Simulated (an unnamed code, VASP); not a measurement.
# Hf4N: VASP beside the unnamed code

```
CELL_PARAMETERS angstrom
6.34235 0.00000 0.00000
0.00000 5.01676 0.00000
0.00000 0.00000 22.16652
ATOMIC_POSITIONS crystal
Hf 0.00000 0.75000 0.18045
Hf 0.50000 0.75000 0.18045
Hf 0.25000 0.25000 0.22175
Hf 0.75000 0.25000 0.22175
Hf 0.25000 0.75000 0.29648
Hf 0.75000 0.75000 0.29648
Hf 0.00000 0.25000 0.33684
Hf 0.50000 0.25000 0.33684
N 0.25000 0.75000 0.49924
N 0.25000 0.75000 0.54887
```

Alike in both runs: task single point; functional PBE; dispersion D3(BJ); k mesh 4 × 6 × 1; occupations gaussian, width 0.1 eV; no spin polarisation.

```csv
,VASP,unnamed code
version,VASP 6.6.1,unnamed code
potentials or method,"VASP PAW PBE potentials, release 64 (Hf_pv, N)","scalar-relativistic, plane waves, PAW"
plane-wave cutoff (eV),520,420
valence electrons in the cell,90,218
```

|  | VASP | unnamed code | unnamed code less VASP |
| --- | --- | --- | --- |
| gap on the k mesh at the Fermi level (eV) | none | none | - |
| rms of the force components (eV/Å) | 0.568 | 0.111 | -0.4569 |

Atom by atom the forces differ by 0.464 eV/Å (rms over components). A gap of «none» marks a metal or a gap that the smearing closes. One of these differences is far larger than is usual between the two programs; its cause wasn't traced. VASP's potentials hold 90 valence electrons a cell and the unnamed code's 218, so a difference there can come from the potentials and not from the codes. The unnamed code's warnings: xc potential rough in thin density.

Spin-orbit coupling is off throughout. Noted on VASP's run: the standard files for N, O and F lose accuracy on very short bonds.

Cost of the runs:

|  | VASP | unnamed code |
| --- | --- | --- |
| wall time | not given | 78 s |
| run on | 1 core | 4 threads |
| processor | Intel Xeon 6975P-C (Granite Rapids) | Arm Neoverse N1 |
| launch command | `mpirun -np 1 vasp_std > vasp.out` | `dft run input.yaml --threads 4 --pin off --max-ram 12288MiB --backend cpu --events-out ev --progress --plain --runs-dir out` |

Each time is that of a single run on a shared host, so it is rough. A run may also have computed things that aren't shown. The unnamed code was a development build.
